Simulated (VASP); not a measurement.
# TiB2 (P6/mmm) in VASP: single point with LDA

Aim: the single point of TiB2 with LDA.

All numbers are computed with VASP 6.6.1; they aren't measurements. Logs are shortened: lines on timing, memory, paths and dates and some standing lists are left out, and cuts for length are marked.

## 1. The cell of the first run

Symmetry: P6/mmm, No. 191, hexagonal system. Conventional cell: a = 3.032 Å, b = 3.032 Å, c = 3.224 Å, α = 90.00°, β = 90.00°, γ = 120.00°. Within 3.1 Å of Ti (site symmetry 6/mmm) lie 12 B at 2.38 Å and 6 Ti at 3.03 Å. B (site symmetry -6m2) has 3 B at 1.75 Å and 6 Ti at 2.38 Å within 2.4 Å.

## 2. Single point, LDA

The input, INCAR:

```
SYSTEM = TiB2
  PREC = Accurate
  ENCUT = 500
  EDIFF = 1E-6
  ISMEAR = 1
  SIGMA = 0.1
  LREAL = .FALSE.
  LASPH = .TRUE.
  NELM = 120
  ALGO = Normal
  ISIF = 2
  LWAVE = .FALSE.
  LCHARG = .FALSE.
  NBANDS = 69
  GGA_COMPAT = .FALSE.
```

The input, KPOINTS:

```
Automatic mesh
0
G
  4 4 3
  0 0 0
```

The input, POSCAR:

```
TiB2
1.0
    4.5476285100      2.6255746023      0.0000000000
   -4.5476285601      2.6255745155      0.0000000000
    0.0000000000      0.0000000000      6.4483601689
Ti B
6 12
Direct
    0.0000000000      0.0000000000      0.0000000000
    0.3333333333      0.6666666667      0.0000000000
    0.6666666667      0.3333333333      0.0000000000
    0.0000000000      0.0000000000      0.5000000000
    0.3333333333      0.6666666667      0.5000000000
    0.6666666667      0.3333333333      0.5000000000
    0.0000000000      0.6666666667      0.2500000000
    0.3333333333      0.3333333334      0.2500000000
    0.6666666667      0.0000000000      0.2500000000
    0.0000000000      0.3333333333      0.2500000000
    0.3333333333      0.0000000000      0.2500000000
    0.6666666667      0.6666666666      0.2500000000
    0.0000000000      0.6666666667      0.7500000000
    0.3333333333      0.3333333334      0.7500000000
    0.6666666667      0.0000000000      0.7500000000
    0.0000000000      0.3333333333      0.7500000000
    0.3333333333      0.0000000000      0.7500000000
    0.6666666667      0.6666666666      0.7500000000
```

Potentials or basis: VASP PAW LDA potentials, release 64 (Ti_sv, B).

On the command line:

```bash
> cat potpaw_LDA.64/Ti_sv/POTCAR potpaw_LDA.64/B/POTCAR > POTCAR
> mpirun -np 1 vasp_std > vasp.out
```

OUTCAR:

```text
SYSTEM = TiB2
   PREC = Accurate
   ENCUT = 500
   EDIFF = 1E-6
   ISMEAR = 1
   LREAL = .FALSE.
   LASPH = .TRUE.
   NELM = 120
   ISIF = 2

 ion  position               nearest neighbor table
   1  0.000  0.000  0.000-   7 2.38  10 2.38  13 2.38  16 2.38   9 2.38  15 2.38  11 2.38  17 2.38
                            12 2.38   8 2.38  14 2.38  18 2.38
   2  0.333  0.667  0.000-  11 2.38  17 2.38  14 2.38   8 2.38   7 2.38  13 2.38   9 2.38  15 2.38
                            16 2.38  10 2.38  12 2.38  18 2.38
   3  0.667  0.333  0.000-   9 2.38  15 2.38  12 2.38  18 2.38  16 2.38  10 2.38  11 2.38   7 2.38
                            17 2.38  13 2.38   8 2.38  14 2.38
   4  0.000  0.000  0.500-   7 2.38  10 2.38  13 2.38  16 2.38   9 2.38  15 2.38  11 2.38  17 2.38
                            12 2.38   8 2.38  14 2.38  18 2.38
   5  0.333  0.667  0.500-  11 2.38  17 2.38  14 2.38   8 2.38   7 2.38  13 2.38   9 2.38  15 2.38
                            16 2.38  10 2.38  12 2.38  18 2.38
   6  0.667  0.333  0.500-   9 2.38  15 2.38  12 2.38  18 2.38  16 2.38  10 2.38  11 2.38   7 2.38
                            17 2.38  13 2.38   8 2.38  14 2.38
   7  0.000  0.667  0.250-  12 1.75  11 1.75  10 1.75   4 2.38   1 2.38   5 2.38   2 2.38   6 2.38
                             3 2.38
   8  0.333  0.333  0.250-  10 1.75  12 1.75  11 1.75   5 2.38   2 2.38   1 2.38   4 2.38   6 2.38
                             3 2.38
   9  0.667  0.000  0.250-  10 1.75  12 1.75  11 1.75   6 2.38   3 2.38   1 2.38   4 2.38   2 2.38
                             5 2.38
  10  0.000  0.333  0.250-   8 1.75   9 1.75   7 1.75   4 2.38   1 2.38   6 2.38   3 2.38   2 2.38
                             5 2.38
  11  0.333  0.000  0.250-   7 1.75   8 1.75   9 1.75   5 2.38   2 2.38   1 2.38   4 2.38   6 2.38
                             3 2.38
  12  0.667  0.667  0.250-   7 1.75   8 1.75   9 1.75   6 2.38   3 2.38   1 2.38   4 2.38   2 2.38
                             5 2.38
  13  0.000  0.667  0.750-  18 1.75  17 1.75  16 1.75   4 2.38   1 2.38   5 2.38   2 2.38   6 2.38
                             3 2.38
  14  0.333  0.333  0.750-  16 1.75  18 1.75  17 1.75   5 2.38   2 2.38   1 2.38   4 2.38   6 2.38
                             3 2.38
  15  0.667  0.000  0.750-  16 1.75  18 1.75  17 1.75   6 2.38   3 2.38   1 2.38   4 2.38   2 2.38
                             5 2.38
  16  0.000  0.333  0.750-  14 1.75  15 1.75  13 1.75   4 2.38   1 2.38   6 2.38   3 2.38   2 2.38
                             5 2.38
  17  0.333  0.000  0.750-  13 1.75  14 1.75  15 1.75   5 2.38   2 2.38   1 2.38   4 2.38   6 2.38
                             3 2.38
  18  0.667  0.667  0.750-  13 1.75  14 1.75  15 1.75   6 2.38   3 2.38   1 2.38   4 2.38   2 2.38
                             5 2.38

  LATTYP: Found a hexagonal cell.
 ALAT       =     5.2511491178
 C/A-ratio  =     1.2279902978

  Lattice vectors:

 A1 = (   4.5476285100,   2.6255746023,   0.0000000000)
 A2 = (  -4.5476285601,   2.6255745155,   0.0000000000)
 A3 = (   0.0000000000,   0.0000000000,   6.4483601689)

Analysis of symmetry for initial positions (statically):
=====================================================================
 Subroutine PRICEL returns following result:

  LATTYP: Found a hexagonal cell.
 ALAT       =     3.0317523564
 C/A-ratio  =     1.0634707936

  Lattice vectors:

 A1 = (  -1.5158761527,  -2.6255745734,   0.0000000000)
 A2 = (   3.0317523564,   0.0000000289,   0.0000000000)
 A3 = (   0.0000000000,   0.0000000000,   3.2241800844)

   6 primitive cells build up your supercell.

 Routine SETGRP: Setting up the symmetry group for a
 hexagonal supercell.

 Subroutine GETGRP returns: Found 24 space group operations
 (whereof 24 operations were pure point group operations)
 out of a pool of 24 trial point group operations.

The static configuration has the point symmetry D_6h.

Analysis of symmetry for dynamics (positions and initial velocities):
=====================================================================
 Subroutine PRICEL returns following result:

  LATTYP: Found a hexagonal cell.
 ALAT       =     3.0317523564
 C/A-ratio  =     1.0634707936

  Lattice vectors:

 A1 = (  -1.5158761527,  -2.6255745734,   0.0000000000)
 A2 = (   3.0317523564,   0.0000000289,   0.0000000000)
 A3 = (   0.0000000000,   0.0000000000,   3.2241800844)

   6 primitive cells build up your supercell.

 Routine SETGRP: Setting up the symmetry group for a
 hexagonal supercell.

 Subroutine GETGRP returns: Found 24 space group operations
 (whereof 24 operations were pure point group operations)
 out of a pool of 24 trial point group operations.

The dynamic configuration has the point symmetry D_6h.

 Subroutine INISYM returns: Found 24 space group operations
 (whereof 24 operations are pure point group operations),
 and found     6 'primitive' translations

----------------------------------------------------------------------------------------

                                     Primitive cell

  volume of cell :      25.6648

  direct lattice vectors                    reciprocal lattice vectors
    -1.515876153 -2.625574573  0.000000000     0.000000004 -0.380869017  0.000000000
     3.031752356  0.000000029  0.000000000     0.329842246 -0.190434505  0.000000000
     0.000000000  0.000000000  3.224180084     0.000000000  0.000000000  0.310156373

  length of vectors
     3.031752356  3.031752356  3.224180084     0.380869017  0.380869017  0.310156373

  position of ions in fractional coordinates (direct lattice)
     0.000000000  0.000000000  0.000000000
     0.333333333  0.666666667  0.500000000
     0.666666667  0.333333333  0.500000000

  ion indices of the primitive-cell ions
   primitive index   ion index
                 1           1
                 2           7
                 3          10

----------------------------------------------------------------------------------------

 KPOINTS: Automatic mesh

Automatic generation of k-mesh.
 Grid dimensions read from file:
 generate k-points for:    4    4    3

 Generating k-lattice:

  Cartesian coordinates                     Fractional coordinates (reciprocal lattice)
     0.027486853  0.047608627  0.000000000     0.250000000  0.000000000  0.000000000
    -0.027486854  0.047608627  0.000000000     0.000000000  0.250000000  0.000000000
     0.000000000  0.000000000  0.051692729     0.000000000  0.000000000  0.333333333

  Length of vectors
     0.054973707  0.054973707  0.051692729

  Shift w.r.t. Gamma in fractional coordinates (k-lattice)
     0.000000000  0.000000000  0.000000000

 Subroutine IBZKPT returns following result:
 ===========================================

 Found      8 irreducible k-points:

 Following reciprocal coordinates:
            Coordinates               Weight
  0.000000  0.000000  0.000000      1.000000
  0.250000  0.000000  0.000000      6.000000
  0.500000  0.000000  0.000000      3.000000
  0.250000  0.250000  0.000000      6.000000
  0.000000  0.000000  0.333333      2.000000
  0.250000  0.000000  0.333333     12.000000
  0.500000  0.000000  0.333333      6.000000
  0.250000  0.250000  0.333333     12.000000
   k-points           NKPTS =      8   k-points in BZ     NKDIM =      8   number of bands    NBANDS=     69
   number of dos      NEDOS =    301   number of ions     NIONS =     18
   total plane-waves  NPLWV =  76800
   dimension x,y,z NGX =    40 NGY =   40 NGZ =   48
   dimension x,y,z NGXF=    80 NGYF=   80 NGZF=   96
   ions per type =               6  12
   NGX,Y,Z   is equivalent  to a cutoff of  12.66, 12.66, 12.37 a.u.
   NGXF,Y,Z  is equivalent  to a cutoff of  25.33, 25.33, 24.75 a.u.
 SYSTEM =  TiB2
   PREC   = accura    normal or accurate (medium, high low for compatibility)
   ISTART =      0    job   : 0-new  1-cont  2-samecut
   ICHARG =      2    charge: 1-file 2-atom 10-const
   ISPIN  =      1    spin polarized calculation?
   LNONCOLLINEAR =      F non collinear calculations
   LSORBIT =      F    spin-orbit coupling
   LASPH  =      T    aspherical Exc in radial PAW
   ENCUT  =  500.0 eV  36.75 Ry    6.06 a.u.   9.57  9.57 11.76*2*pi/ulx,y,z
   NELM   =    120;   NELMIN=  2; NELMDL= -5     # of ELM steps
   EDIFF  = 0.1E-05   stopping-criterion for ELM
   LREAL  =      F    real-space projection
   EDIFFG = 0.1E-04   stopping-criterion for IOM
   NSW    =      0    number of steps for IOM
   IBRION =     -1    ionic relax: 0-MD 1-quasi-New 2-CG
   NFREE  =      0    steps in history (QN), initial steepest desc. (CG)
   ISIF   =      2    stress and relaxation
   ISYM   =      2    0-nonsym 1-usesym 2-fastsym
   POTIM  = 0.5000    time-step for ionic-motion
   TEBEG  =    0.0;   TEEND  =   0.0 temperature during run
   PSTRESS=    0.0 pullay stress
   NELECT =     108.0000    total number of electrons
   NUPDOWN=      -1.0000    fix difference up-down
   EMIN   =  10.00;   EMAX   =-10.00  energy-range for DOS
   EFERMI =   0.00;   METHOD = LEGACY
   ISMEAR =     1;   SIGMA  =   0.10  broadening in eV -4-tet -1-fermi 0-gaus
   EFERMI_NEDOS =   21; number of points for ismear=-14 and -15
   IALGO  =     38    algorithm
   IMIX   =      4    mixing-type and parameters
     AMIX     =   0.40;   BMIX     =  1.00
     AMIX_MAG =   1.60;   BMIX_MAG =  1.00
  volume/ion in A,a.u.               =       8.55        57.73
  Fermi-wavevector in a.u.,A,eV,Ry     =   1.454521  2.748645 28.784896  2.115630
  Thomas-Fermi vector in A             =   2.571662
   LORBIT       =      0    0 simple, 1 ext, 2 COOP (PROOUT), +10 PAW based schemes
   GGA     = CA    functional components
   LHFCALC =     F    Hartree Fock is set to
   AEXX    =    0.0000 exact exchange contribution
   IVDW    =     0    specifies the selected vdW correction
   LEPSILON=     F    determine dielectric tensor
   LRPA    =     F    only Hartree local field effects (RPA)
 non-spin polarized calculation
 Methfessel and Paxton  Order N= 1 SIGMA  =   0.10
  energy-cutoff  :      500.00
  volume of cell :      153.99
 maximum number of plane-waves:      3948
 NGX is ok and might be reduce to    40

 number of electron     108.0000005 magnetization

 Free energy of the ion-electron system (eV)
  ---------------------------------------------------
  ext. energy  EPLUGINS =         0.00000000
  ---------------------------------------------------
  free energy    TOTEN  =      -161.10969615 eV

  energy without entropy =     -161.10028503  energy(sigma->0) =     -161.10655911

 E-fermi :   9.7140     XC(G=0): -12.9505

 val. band max:        9.6994966335   @ k =   0.2500   0.0000   0.0000
 cond. band min:       9.7176409368   @ k =   0.0000   0.0000   0.0000
 fundamental gap:      0.0181443034
 Fermi energy:         9.7140331477

 k-point     1 :       0.0000    0.0000    0.0000
  band No.  band energies     occupation
      1     -46.3318      2.00000
      2     -46.3160      2.00000
      3     -46.2672      2.00000
      4     -46.2672      2.00000
      5     -46.2524      2.00000
      6     -46.2524      2.00000
[... 58 lines left out ...]
     65      11.8717      0.00000
     66      11.8717      0.00000

 k-point     2 :       0.2500    0.0000    0.0000
  band No.  band energies     occupation
      1     -46.3209      2.00000
      2     -46.3052      2.00000
      3     -46.2745      2.00000
      4     -46.2711      2.00000
      5     -46.2594      2.00000
      6     -46.2561      2.00000
[... 403 lines left out ...]
     65      12.5112      0.00000
     66      12.6677      0.00000

 k-point     8 :       0.2500    0.2500    0.3333
  band No.  band energies     occupation
      1     -46.2994      2.00000
      2     -46.2917      2.00000
      3     -46.2779      2.00000
      4     -46.2779      2.00000
      5     -46.2703      2.00000
      6     -46.2703      2.00000
[... 58 lines left out ...]
     65      12.4017      0.00000
     66      12.4017      0.00000
 [bands above 66 left out]

------------------------ aborting loop because EDIFF is reached ----------------------------------------

  FORCE on cell =-STRESS in cart. coord.  units (eV):
  Direction    XX          YY          ZZ          XY          YZ          ZX
  --------------------------------------------------------------------------------------
  -------------------------------------------------------------------------------------
  Total      -10.7129106    -10.7129106     -9.3847218     -0.0000000     -0.0000000     -0.0000000
  in kB     -111.4626701   -111.4626701    -97.6435056     -0.0000000     -0.0000000     -0.0000000
  external PRESSURE =    -106.8562819 kB  Pullay stress =       0.0000000 kB

 VOLUME and BASIS-vectors are now :
 -----------------------------------------------------------------------------
  energy-cutoff  :      500.00
  volume of cell :      153.99
      direct lattice vectors                 reciprocal lattice vectors
     4.547628510  2.625574602  0.000000000     0.109947413  0.190434509  0.000000000
    -4.547628560  2.625574515  0.000000000    -0.109947416  0.190434507  0.000000000
     0.000000000  0.000000000  6.448360169     0.000000000  0.000000000  0.155078186

 POSITION                                       TOTAL-FORCE (eV/Angst)
 -----------------------------------------------------------------------------------
      0.00000      0.00000      0.00000         0.000000     -0.000000      0.000000
     -1.51588      2.62557      0.00000         0.000000      0.000000      0.000000
      1.51588      2.62557      0.00000        -0.000000      0.000000      0.000000
      0.00000      0.00000      3.22418         0.000000      0.000000      0.000000
     -1.51588      2.62557      3.22418        -0.000000     -0.000000      0.000000
      1.51588      2.62557      3.22418        -0.000000     -0.000000      0.000000
[... 10 lines left out ...]
      1.51588      0.87519      4.83627         0.000000      0.000000     -0.000000
     -0.00000      3.50077      4.83627         0.000000      0.000000     -0.000000
 -----------------------------------------------------------------------------------
    total drift:                                0.000000     -0.000000     -0.000000

  FREE ENERGIE OF THE ION-ELECTRON SYSTEM (eV)
  ---------------------------------------------------
  free  energy   TOTEN  =      -161.1096961457 eV

  energy  without entropy=     -161.1002850290  energy(sigma->0) =     -161.10655911
```

Run time: 1.9 min. Hardware: 1 thread of Intel Xeon (Emerald Rapids), shared host; peak memory 0.24 GiB.

What came out:

```yaml
Free_energy: -161.1097 eV
Pressure: -10.7 GPa
Band_gap_on_the_k_mesh: zero (bands 54 and 55 overlap by 0.39 eV)
```

Stress tensor (GPa, compression positive):
```
-11.15   0.00   0.00
  0.00 -11.15   0.00
  0.00   0.00  -9.76
```

Caveat: the cell stands under tension.
